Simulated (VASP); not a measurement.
Input of a VASP 6.6.1 run:

File INCAR:

```
PREC = Accurate
ENCUT = 520
EDIFF = 1E-6
ISMEAR = 0
SIGMA = 0.1
LREAL = False
LASPH = True
NELM = 150
ALGO = Normal
ISIF = 2
LWAVE = False
LCHARG = False
ISPIN = 2
MAGMOM = 0 0 0 0 0 0 0 0 3
LORBIT = 11
LDIPOL = True
IDIPOL = 3
DIPOL = 0.5 0.5 0.269
GGA = PE
IVDW = 12
NBANDS = 32
```

File KPOINTS:

```
Automatic mesh
0
Gamma
  6 6 1
```

The input POSCAR:

```
C8N
1.0
    4.9313048824     -0.0000000001      0.0000000000
   -2.4656524412      4.2706353020      0.0000000000
    0.0000000000      0.0000000000     15.5000331944
C N
8 1
Direct
    0.3333333333      0.1666666667      0.2580661050
    0.3333333333      0.6666666667      0.2580661050
    0.8333333333      0.1666666667      0.2580661050
    0.8333333333      0.6666666667      0.2580661050
    0.1666666667      0.3333333333      0.2580639635
    0.1666666667      0.8333333333      0.2580639635
    0.6666666667      0.3333333333      0.2580639635
    0.6666666667      0.8333333333      0.2580639635
    0.3333333333      0.2500000000      0.3526021331
```

Potentials or basis: VASP PAW PBE potentials, release 64 (C, N).

Command:

```sh
$ cat potpaw_PBE.64/C/POTCAR potpaw_PBE.64/N/POTCAR > POTCAR
$ mpirun -np 1 vasp_std > vasp.out
```

Question: Estimate the net moment.

Answer: 0.99 μB per cell.

Question: Estimate the site moments.

Answer: C +0.01, +0.07, -0.04, -0.03 (each value once); N +0.60 μB.

Question: What does it give for the dispersion energy per atom?

Answer: -0.088 eV.

Question: What does it give for the band gap on the k mesh?

Answer: Zero (filled and empty bands overlap).

Forces on the atoms (eV/Å):
```
C    0.595 -0.339  1.269
C   -0.609  1.406 -0.438
C   -0.979 -0.662 -0.025
C    0.346  0.357 -0.131
C   -0.550  0.690  1.183
C    0.332 -2.648 -0.887
C    1.965  0.831 -0.803
C   -0.108  0.437 -0.283
N   -0.992 -0.071  0.115
```

Time and hardware: the PBE+D3(BJ) single point behind this (9 atoms in its input) needed 21 min of wall time on one MPI rank of AMD EPYC (Zen 3). The host was shared, so the time is rough.
